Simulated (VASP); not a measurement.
# TaH: single point with r2SCAN

Crystal: TaH.

```xyz
2
Lattice="0.0000 2.1598 2.1598 2.1598 0.0000 2.1598 2.1598 2.1598 0.0000" Properties=species:S:1:pos:R:3 pbc="T T T"
Ta    0.0000    0.0000    0.0000
H     2.1598    2.1598    2.1598
```

```json
{"Program": "VASP 6.6.1", "Task": "single point", "Functional": "r2SCAN", "Potentials or basis": "VASP PAW PBE potentials, release 64 (Ta_pv, H)", "Cutoff": "550 eV", "k mesh": "18 × 18 × 18", "Occupations": "gaussian, width 0.1 eV", "Spin": "no spin polarisation", "Dipole correction": "no", "Further INCAR settings": "ALGO = Normal; EDIFF = 1e-06; NBANDS = 13"}
```

| Quantity | Value |
| --- | --- |
| Pressure | -2.7 GPa |
| Band gap on the k mesh | zero (bands 6 and 7 overlap by 1.81 eV) |

Levels at points of the mesh, in eV from the Fermi level:
```tsv
k point	band 4	band 5	band 6	band 7	band 8	band 9
(0.00, 0.00, 0.00)	-11.78	-0.10	-0.10	-0.10	2.82	2.82
(0.50, 0.00, 0.00)	-5.98	-5.57	-0.62	-0.62	5.00	5.00
(0.50, 0.50, 0.00)	-8.99	-3.85	1.19	5.03	5.72	5.72
```

Wall time 92 s on 1 thread of Intel(R) Xeon(R) Processor (Emerald Rapids), on a shared host, peak memory 0.19 GiB.

Caveat: the PAW data sets were made with another functional, which shifts forces and pressure a little; spin-orbit coupling is left out, which moves the levels of the heavy elements.
